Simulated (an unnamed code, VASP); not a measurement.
**Al15ZnN15 in VASP and in the unnamed code**

```xyz
31
Lattice="6.2595 0.0000 0.0000 -3.1298 5.4209 0.0000 0.0000 0.0000 10.0348" Properties=species:S:1:pos:R:3 pbc="T T T"
Al    1.5306    0.9185    2.3112
Al    1.5737    0.8935    7.5501
Al   -0.0162    1.8115    9.9483
Al   -0.0032    3.6199    2.4831
Al   -1.5526    4.4706    5.0321
Al    0.0113    3.6073    7.5288
Al   -1.5666    4.5059   10.0129
Al    4.6837    0.8961    2.4832
Al    3.1723    1.8125    5.0321
Al    4.7018    0.8897    7.5288
Al    3.1347    1.8070   10.0129
Al    3.1155    3.6174    2.4931
Al    1.5500    4.5212    4.9999
Al    3.1280    3.6100    7.5039
Al    1.5632    4.5136   10.0229
Zn    0.1289    1.7278    5.0152
N    -0.0292    1.8190    1.8664
N     1.5789    0.8906    9.4997
N     0.0148    1.7936    7.1683
N     0.0031    3.6922    4.3842
N    -1.5850    4.5238    1.9198
N    -0.0064    3.6304    9.4682
N    -1.5562    4.5159    6.9461
N     4.6245    0.8546    4.3842
N     3.1100    1.8139    1.9198
N     4.6731    0.8936    9.4681
N     3.1312    1.7928    6.9462
N     3.1243    3.6122    4.4399
N     1.5696    4.5099    1.9103
N     3.1359    3.6055    9.4396
N     1.5668    4.5115    6.9403
```

Alike in both runs: functional PBE; k mesh 1 × 1 × 1; occupations fermi-dirac, width 0.01 eV; no spin polarisation.

The unnamed code relaxed the structure, and its values are those at the end. VASP's run is a single point on that final structure, the one shown.

|  | VASP | unnamed code |
| --- | --- | --- |
| version | VASP 6.6.1 | unnamed code |
| potentials or method | VASP PAW PBE potentials, release 64 (Al, Zn, N), cutoff 520 eV | plane-wave PAW DFT |
| valence electrons in the cell | 132 | 132 |

|  | VASP | unnamed code | unnamed code less VASP |
| --- | --- | --- | --- |
| rms of the force components (eV/Å) | 0.009 | 0.006 | -0.0030 |

Time and hardware:

|  | VASP | unnamed code |
| --- | --- | --- |
| wall time | not given | 3 s |
| run on | 1 core | 8 threads |
| processor | AMD EPYC 7R43 (Zen 3) | Intel Xeon Platinum 8488C (Sapphire Rapids) |
| launch command | `mpirun -np 1 vasp_gam > vasp.out` | `dft run input.yaml --threads 8 --pin off --max-ram 19783MiB --backend cpu --events-out ev --progress --plain --runs-dir out` |

Each run was timed once on a shared host, so it is rough. The unnamed code's time covers its whole relaxation, of 6 steps. The unnamed code was a development build. These times show the scale of the cost.
